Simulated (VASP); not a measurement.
Crystal: Hg4S.

```xyz
5
Lattice="-3.1541 3.1541 3.1541 3.1541 -3.1541 3.1541 3.1541 3.1541 -3.1541" Properties=species:S:1:pos:R:3 pbc="T T T"
Hg    1.5770    1.5770    1.5770
Hg   -1.5770    1.5770    1.5770
Hg    1.5770    1.5770   -1.5770
Hg    1.5770   -1.5770    1.5770
S     0.0000    0.0000    0.0000
```

The cell was generated, and may not be a known phase.

```yaml
Program: VASP 6.6.1
Task: relaxation of cell and atoms
Functional: PBE
Potentials_or_basis: VASP PAW PBE potentials, release 64 (Hg, S)
Cutoff: 500 eV
k_mesh: 4 × 4 × 4
Occupations: gaussian, width 0.1 eV
Spin: no spin polarisation
```

At the start: pressure 4.7 GPa; volume 25.10 Å³/atom.

Problem. Where does the relaxation end?

Solution. Over 4 steps the energy falls by 77.0 meV/atom and the volume is 30.99 Å³/atom (+23.5 %); space group Im-3m (No. 229, to 0.1 Å) before and after.

The path:
```
step  energy change (eV)  largest force (eV/Å)  pressure (GPa)  volume (Å³)
   1              0.0000                0.0000            4.66       125.51
   2             -0.2629                0.0000            2.35       139.23
   3             -0.3810                0.0000           -0.40       158.11
   4             -0.3850                0.0000           -0.01       154.97
```

Final structure:
```
Hg S
1.0
    -3.38370    3.38370    3.38370
     3.38370   -3.38370    3.38370
     3.38370    3.38370   -3.38370
Hg S
4 1
Cartesian
  1.6919 1.6919 1.6919
  -1.6919 1.6919 1.6919
  1.6919 1.6919 -1.6919
  1.6919 -1.6919 1.6919
  0.0000 0.0000 0.0000
```

Caveat: the volume moved by over 15 % at a fixed basis, so the end points are rough.

Timing: the PBE cell relaxation behind this (5 atoms in its input) took 3.1 min on one MPI rank of Intel Xeon 8481C. Command: `mpirun -np 1 vasp_std > vasp.out`. The host was shared with other jobs.
